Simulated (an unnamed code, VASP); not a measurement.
## Two plane-wave programs on NaF

File INCAR:

```
SYSTEM = NaF
  PREC = Accurate
  ENCUT = 520
  EDIFF = 1E-6
  ISMEAR = 0
  SIGMA = 0.02
  LREAL = .False.
  LASPH = .True.
  NELM = 80
  ALGO = Normal
  ISIF = 2
  LWAVE = .False.
  LCHARG = .False.
  GGA = PS
  NBANDS = 14
```

KPOINTS

```
Automatic mesh
0
Gamma
  8 8 8
  0 0 0
```

File POSCAR:

```
NaF
1.0
    0.0000000000      2.3075712590      2.3075712590
    2.3075712590      0.0000000000      2.3075712590
    2.3075712590      2.3075712590      0.0000000000
Na F
1 1
Direct
    0.0000000000      0.0000000000      0.0000000000
    0.5000000000      0.5000000000      0.5000000000
```

Input for the unnamed code:

```yaml
crystal:
  lattice:
    - [0.0, 2.307571259, 2.307571259]
    - [2.307571259, 0.0, 2.307571259]
    - [2.307571259, 2.307571259, 0.0]
  atoms:
    - { symbol: Na, position: [0.0, 0.0, 0.0] }
    - { symbol: F, position: [0.5, 0.5, 0.5] }
basis:
  ecutwfc: 420
kpoints:
  mp_grid: { grid: [8, 8, 8] }
hamiltonian:
  xc: pbesol
scf:
  occupations: { method: gaussian, width: 0.02 }
output:
  forces: true
  stress: true
  eigenvalues: true
```

Alike in both runs: task single point; functional PBEsol; k mesh 8 × 8 × 8; occupations gaussian, width 0.02 eV; no spin polarisation.

```csv
,VASP,unnamed code
version,VASP 6.6.1,unnamed code
potentials or method,"VASP PAW PBE potentials, release 64 (Na_pv, F)","scalar-relativistic, plane waves, PAW"
plane-wave cutoff (eV),520,420
valence electrons in the cell,14,16
```

|  | VASP | unnamed code | unnamed code less VASP |
| --- | --- | --- | --- |
| gap on the k mesh at the Fermi level (eV) | 6.22 | 6.25 | +0.022 |
| least direct gap on the mesh (eV) | 6.22 | 6.25 | +0.022 |
| pressure (GPa) | 0.4 | 0.4 | +0.08 |

VASP's potentials were made for PBE, not for PBEsol. VASP's potentials hold 14 valence electrons a cell and the unnamed code's 16, so a difference there can come from the potentials and not from the codes.

How long it took:

|  | unnamed code | VASP |
| --- | --- | --- |
| wall time | 1.8 s | not given |
| run on | 1 thread | 1 core |
| processor | not recorded | AMD EPYC 9R45 (Zen 5) |
| launch command | `dft run input.yaml --threads 1 --pin off --max-ram 1331MiB --backend cpu --events-out ev --progress --plain --runs-dir out` | `mpirun -np 1 vasp_std > vasp.out` |

Each run was timed once on a shared host, so it is rough. A run may also have computed things that aren't shown. The unnamed code was a development build.
